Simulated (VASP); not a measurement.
# Si4BN3 (P-6m2) in VASP: single point with PBE

Aim: the single point of Si4BN3 with PBE.

Program: VASP 6.6.1. These are calculated values, not measurements. Logs are shortened: lines on timing, memory, paths and dates and some standing lists are left out, and cuts for length are marked.

## Step 1: The cell of the first run

Symmetry: P-6m2, No. 187, hexagonal system. Conventional cell: a = 6.947 Å, b = 6.947 Å, c = 3.872 Å, α = 90.00°, β = 90.00°, γ = 120.00°. Within 2.4 Å of Si (site symmetry mm2) lie 1 N at 1.70 Å and 1 Si at 2.31 Å. Within 2.6 Å of Si (site symmetry -6m2) lie 2 B at 1.94 Å and 3 Si at 2.31 Å. Within 2.6 Å of B (site symmetry -6m2) lie 2 Si at 1.94 Å. Within 2.3 Å of N (site symmetry -6m2) lie 3 Si at 1.70 Å and 2 N at 1.94 Å. N (site symmetry -6m2) has 2 N at 1.94 Å and 6 Si at 2.58 Å within 2.6 Å. N (site symmetry -6m2) has 9 Si at 3.49 to 4.01 Å and 11 N at 3.87 to 4.45 Å and 6 B at 4.45 Å within 4.6 Å.

The cell was generated, and may not be a known phase.

## Step 2: Single point, PBE

INCAR

```
PREC = Accurate ; ENCUT = 600
EDIFF = 1E-6 ; ISMEAR = 0
SIGMA = 0.2 ; LREAL = False
LASPH = True ; NELM = 120
ALGO = Normal ; ISIF = 2
LWAVE = False ; LCHARG = False
GGA = PE ; NBANDS = 27
GGA_COMPAT = False
```

KPOINTS

```
regular mesh
0
Gamma
  3 3 4
```

POSCAR

```
Si4BN3
1.0
    6.9469021249      0.0000000000      0.0000000000
   -3.4734510624      6.0161937178      0.0000000000
    0.0000000000      0.0000000000      3.8717973402
Si B N
4 1 3
Direct
    0.4747167908      0.5252832092      0.0000000000
    0.4747167908     -0.0505664184      0.0000000000
    1.0505664184      0.5252832092      0.0000000000
    0.6666666667      0.3333333333      0.0000000000
    0.6666666667      0.3333333333      0.5000000000
    0.3333333333      0.6666666667      0.0000000000
    0.3333333333      0.6666666667      0.5000000000
    0.0000000000      0.0000000000      0.0000000000
```

Potentials or basis: VASP PAW PBE potentials, release 64 (Si, B, N).

On the command line:

```
cat potpaw_PBE.64/Si/POTCAR potpaw_PBE.64/B/POTCAR potpaw_PBE.64/N/POTCAR > POTCAR
mpirun -np 1 vasp_std > vasp.out
```

OUTCAR:

```text
PREC = Accurate
   ENCUT = 600
   EDIFF = 1E-6
   ISMEAR = 0
   LREAL = False
   LASPH = True
   NELM = 120
   ISIF = 2
   GGA = PE

 ion  position               nearest neighbor table
   1  0.475  0.525  0.000-   6 1.70   4 2.31   3 2.95   2 2.95
   2  0.475  0.949  0.000-   6 1.70   4 2.31   1 2.95   3 2.95
   3  0.051  0.525  0.000-   6 1.70   4 2.31   1 2.95   2 2.95
   4  0.667  0.333  0.000-   5 1.94   5 1.94   3 2.31   2 2.31   1 2.31
   5  0.667  0.333  0.500-   4 1.94   4 1.94
   6  0.333  0.667  0.000-   3 1.70   2 1.70   1 1.70
   7  0.333  0.667  0.500-
   8  0.000  0.000  0.000-

  LATTYP: Found a hexagonal cell.
 ALAT       =     6.9469021249
 C/A-ratio  =     0.5573415705

  Lattice vectors:

 A1 = (   6.9469021249,   0.0000000000,   0.0000000000)
 A2 = (  -3.4734510624,   6.0161937178,   0.0000000000)
 A3 = (   0.0000000000,   0.0000000000,   3.8717973402)

Analysis of symmetry for initial positions (statically):
=====================================================================
 Subroutine PRICEL returns:
 Original cell was already a primitive cell.

 Routine SETGRP: Setting up the symmetry group for a
 hexagonal supercell.

 Subroutine GETGRP returns: Found 12 space group operations
 (whereof 12 operations were pure point group operations)
 out of a pool of 24 trial point group operations.

The static configuration has the point symmetry D_3h.

Analysis of symmetry for dynamics (positions and initial velocities):
=====================================================================
 Subroutine PRICEL returns:
 Original cell was already a primitive cell.

 Routine SETGRP: Setting up the symmetry group for a
 hexagonal supercell.

 Subroutine GETGRP returns: Found 12 space group operations
 (whereof 12 operations were pure point group operations)
 out of a pool of 24 trial point group operations.

The dynamic configuration has the point symmetry D_3h.

 Subroutine INISYM returns: Found 12 space group operations
 (whereof 12 operations are pure point group operations),
 and found     1 'primitive' translations

----------------------------------------------------------------------------------------

                                     Primitive cell

  volume of cell :     161.8175

  direct lattice vectors                    reciprocal lattice vectors
     6.946902125  0.000000000  0.000000000     0.143949056  0.083109026  0.000000000
    -3.473451062  6.016193718  0.000000000     0.000000000  0.166218052  0.000000000
     0.000000000  0.000000000  3.871797340     0.000000000  0.000000000  0.258277981

  length of vectors
     6.946902125  6.946902125  3.871797340     0.166218052  0.166218052  0.258277981

  position of ions in fractional coordinates (direct lattice)
     0.474716791  0.525283209  0.000000000
     0.474716791  0.949433582  0.000000000
     0.050566418  0.525283209  0.000000000
     0.666666667  0.333333333  0.000000000
     0.666666667  0.333333333  0.500000000
     0.333333333  0.666666667  0.000000000
     0.333333333  0.666666667  0.500000000
     0.000000000  0.000000000  0.000000000

  ion indices of the primitive-cell ions
   primitive index   ion index
                 1           1
                 2           2
                 3           3
                 4           4
                 5           5
                 6           6
                 7           7
                 8           8

----------------------------------------------------------------------------------------

 KPOINTS: regular mesh

Automatic generation of k-mesh.
 Grid dimensions read from file:
 generate k-points for:    3    3    4

 Generating k-lattice:

  Cartesian coordinates                     Fractional coordinates (reciprocal lattice)
     0.047983019  0.027703009  0.000000000     0.333333333  0.000000000  0.000000000
     0.000000000  0.055406017  0.000000000     0.000000000  0.333333333  0.000000000
     0.000000000  0.000000000  0.064569495     0.000000000  0.000000000  0.250000000

  Length of vectors
     0.055406017  0.055406017  0.064569495

  Shift w.r.t. Gamma in fractional coordinates (k-lattice)
     0.000000000  0.000000000  0.000000000

 Subroutine IBZKPT returns following result:
 ===========================================

 Found      9 irreducible k-points:

 Following reciprocal coordinates:
            Coordinates               Weight
  0.000000  0.000000  0.000000      1.000000
  0.333333  0.000000  0.000000      6.000000
  0.333333  0.333333  0.000000      2.000000
  0.000000  0.000000  0.250000      2.000000
  0.333333  0.000000  0.250000     12.000000
  0.333333  0.333333  0.250000      4.000000
  0.000000  0.000000  0.500000      1.000000
  0.333333  0.000000  0.500000      6.000000
  0.333333  0.333333  0.500000      2.000000
   k-points           NKPTS =      9   k-points in BZ     NKDIM =      9   number of bands    NBANDS=     27
   number of dos      NEDOS =    301   number of ions     NIONS =      8
   total plane-waves  NPLWV = 100352
   dimension x,y,z NGX =    56 NGY =   56 NGZ =   32
   dimension x,y,z NGXF=   112 NGYF=  112 NGZF=   64
   ions per type =               4   1   3
   NGX,Y,Z   is equivalent  to a cutoff of  13.40, 13.40, 13.74 a.u.
   NGXF,Y,Z  is equivalent  to a cutoff of  26.80, 26.80, 27.48 a.u.
 SYSTEM =  unknown system
   PREC   = accura    normal or accurate (medium, high low for compatibility)
   ISTART =      0    job   : 0-new  1-cont  2-samecut
   ICHARG =      2    charge: 1-file 2-atom 10-const
   ISPIN  =      1    spin polarized calculation?
   LNONCOLLINEAR =      F non collinear calculations
   LSORBIT =      F    spin-orbit coupling
   LASPH  =      T    aspherical Exc in radial PAW
   ENCUT  =  600.0 eV  44.10 Ry    6.64 a.u.  13.87 13.87  7.73*2*pi/ulx,y,z
   NELM   =    120;   NELMIN=  2; NELMDL= -5     # of ELM steps
   EDIFF  = 0.1E-05   stopping-criterion for ELM
   LREAL  =      F    real-space projection
   EDIFFG = 0.1E-04   stopping-criterion for IOM
   NSW    =      0    number of steps for IOM
   IBRION =     -1    ionic relax: 0-MD 1-quasi-New 2-CG
   NFREE  =      0    steps in history (QN), initial steepest desc. (CG)
   ISIF   =      2    stress and relaxation
   ISYM   =      2    0-nonsym 1-usesym 2-fastsym
   POTIM  = 0.5000    time-step for ionic-motion
   TEBEG  =    0.0;   TEEND  =   0.0 temperature during run
   PSTRESS=    0.0 pullay stress
   NELECT =      34.0000    total number of electrons
   NUPDOWN=      -1.0000    fix difference up-down
   EMIN   =  10.00;   EMAX   =-10.00  energy-range for DOS
   EFERMI =   0.00;   METHOD = LEGACY
   ISMEAR =     0;   SIGMA  =   0.20  broadening in eV -4-tet -1-fermi 0-gaus
   EFERMI_NEDOS =   21; number of points for ismear=-14 and -15
   IALGO  =     38    algorithm
   IMIX   =      4    mixing-type and parameters
     AMIX     =   0.40;   BMIX     =  1.00
     AMIX_MAG =   1.60;   BMIX_MAG =  1.00
  volume/ion in A,a.u.               =      20.23       136.50
  Fermi-wavevector in a.u.,A,eV,Ry     =   0.973253  1.839182 12.887740  0.947222
  Thomas-Fermi vector in A             =   2.103618
   LORBIT       =      0    0 simple, 1 ext, 2 COOP (PROOUT), +10 PAW based schemes
   GGA     = PE    functional components
   LHFCALC =     F    Hartree Fock is set to
   AEXX    =    0.0000 exact exchange contribution
   IVDW    =     0    specifies the selected vdW correction
   LEPSILON=     F    determine dielectric tensor
   LRPA    =     F    only Hartree local field effects (RPA)
 non-spin polarized calculation
 Gauss-broadening in eV      SIGMA  =   0.20
  energy-cutoff  :      600.00
  volume of cell :      161.82
 maximum number of plane-waves:      5448
 NGX is ok and might be reduce to    56

 number of electron      33.9999998 magnetization

 Free energy of the ion-electron system (eV)
  ---------------------------------------------------
  ext. energy  EPLUGINS =         0.00000000
  ---------------------------------------------------
  free energy    TOTEN  =       -35.14625429 eV

  energy without entropy =      -34.99216059  energy(sigma->0) =      -35.06920744

 E-fermi :   2.1253     XC(G=0):  -8.3215

 val. band max:        2.1021145761   @ k =   0.3333   0.0000   0.0000
 cond. band min:       2.1911554764   @ k =   0.3333   0.0000   0.2500
 fundamental gap:      0.0890409003
 Fermi energy:         2.1253418533

 k-point     1 :       0.0000    0.0000    0.0000
  band No.  band energies     occupation
      1     -16.9199      2.00000
      2      -9.4897      2.00000
      3      -9.0937      2.00000
      4      -9.0539      2.00000
      5      -7.6949      2.00000
      6      -7.6949      2.00000
[... 19 lines left out ...]
     26       6.1827      0.00000
     27       6.1827      0.00000

 k-point     2 :       0.3333    0.0000    0.0000
  band No.  band energies     occupation
      1     -16.9177      2.00000
      2      -9.5009      2.00000
      3      -9.2442      2.00000
      4      -9.0893      2.00000
      5      -7.7151      2.00000
      6      -7.2643      2.00000
[... 19 lines left out ...]
     26       5.6959      0.00000
     27       6.3894      0.00000

 k-point     3 :       0.3333    0.3333    0.0000
  band No.  band energies     occupation
      1     -16.9167      2.00000
      2      -9.4231      2.00000
      3      -9.4128      2.00000
      4      -9.0894      2.00000
      5      -7.7038      2.00000
      6      -7.0251      2.00000
[... 144 lines left out ...]
      1     -16.3833      2.00000
      2     -11.8071      2.00000
      3      -9.3387      2.00000
      4      -8.4011      2.00000
      5      -7.2799      2.00000
      6      -6.7487      2.00000
[... 19 lines left out ...]
     26       6.1358      0.00000
     27       6.2757      0.00000

 k-point     9 :       0.3333    0.3333    0.5000
  band No.  band energies     occupation
      1     -16.3823      2.00000
      2     -11.8065      2.00000
      3      -9.3312      2.00000
      4      -8.5176      2.00000
      5      -7.2724      2.00000
      6      -6.4974      2.00000
[... 19 lines left out ...]
     26       5.6759      0.00000
     27       6.1238      0.00000

------------------------ aborting loop because EDIFF is reached ----------------------------------------

  FORCE on cell =-STRESS in cart. coord.  units (eV):
  Direction    XX          YY          ZZ          XY          YZ          ZX
  --------------------------------------------------------------------------------------
  -------------------------------------------------------------------------------------
  Total        0.5119871      0.5119871     -0.3151685      0.0000000      0.0000000      0.0000000
  in kB        5.0692530      5.0692530     -3.1205253      0.0000000      0.0000000      0.0000000
  external PRESSURE =       2.3393269 kB  Pullay stress =       0.0000000 kB

 VOLUME and BASIS-vectors are now :
 -----------------------------------------------------------------------------
  energy-cutoff  :      600.00
  volume of cell :      161.82
      direct lattice vectors                 reciprocal lattice vectors
     6.946902125  0.000000000  0.000000000     0.143949056  0.083109026  0.000000000
    -3.473451062  6.016193718  0.000000000     0.000000000  0.166218052  0.000000000
     0.000000000  0.000000000  3.871797340     0.000000000  0.000000000  0.258277981

 POSITION                                       TOTAL-FORCE (eV/Angst)
 -----------------------------------------------------------------------------------
      1.47327      3.16021      0.00000        -0.007247      0.004184     -0.000000
      0.00000      5.71198      0.00000        -0.000000     -0.008368      0.000000
     -1.47327      3.16021      0.00000         0.007247      0.004184     -0.000000
      3.47345      2.00540      0.00000         0.000000      0.000000      0.000000
      3.47345      2.00540      1.93590         0.000000      0.000000      0.000000
     -0.00000      4.01080      0.00000         0.000000      0.000000      0.000000
     -0.00000      4.01080      1.93590         0.000000      0.000000      0.000000
      0.00000      0.00000      0.00000         0.000000      0.000000      0.000000
 -----------------------------------------------------------------------------------
    total drift:                                0.000000     -0.000000     -0.000000

  FREE ENERGIE OF THE ION-ELECTRON SYSTEM (eV)
  ---------------------------------------------------
  free  energy   TOTEN  =       -35.1462542924 eV

  energy  without entropy=      -34.9921605935  energy(sigma->0) =      -35.06920744
```

Run time: 55 s. Hardware: 1 thread of Intel Xeon 8481C, shared host; peak memory 0.32 GiB.

What came out:

| Property | Result |
| --- | --- |
| Free energy | -35.1463 eV |
| Pressure | 0.2 GPa |
| Largest force | 0.008 eV/Å |
| Band gap on the k mesh | zero (bands 17 and 18 overlap by 0.74 eV) |

Forces on the atoms (eV/Å):
```
Si  -0.007  0.004  0.000
Si   0.000 -0.008  0.000
Si   0.007  0.004  0.000
Si   0.000  0.000  0.000
B    0.000  0.000  0.000
N    0.000  0.000  0.000
N    0.000  0.000  0.000
N    0.000  0.000  0.000
```

Stress tensor (GPa, compression positive):
```
 0.51  0.00  0.00
 0.00  0.51  0.00
 0.00  0.00 -0.31
```

Caveat: the k points lie up to 0.41 Å⁻¹ apart, too coarse for converged energies and pressures of a metal.

The gap in the log of VASP goes by the Fermi energy; the results here count the filled bands.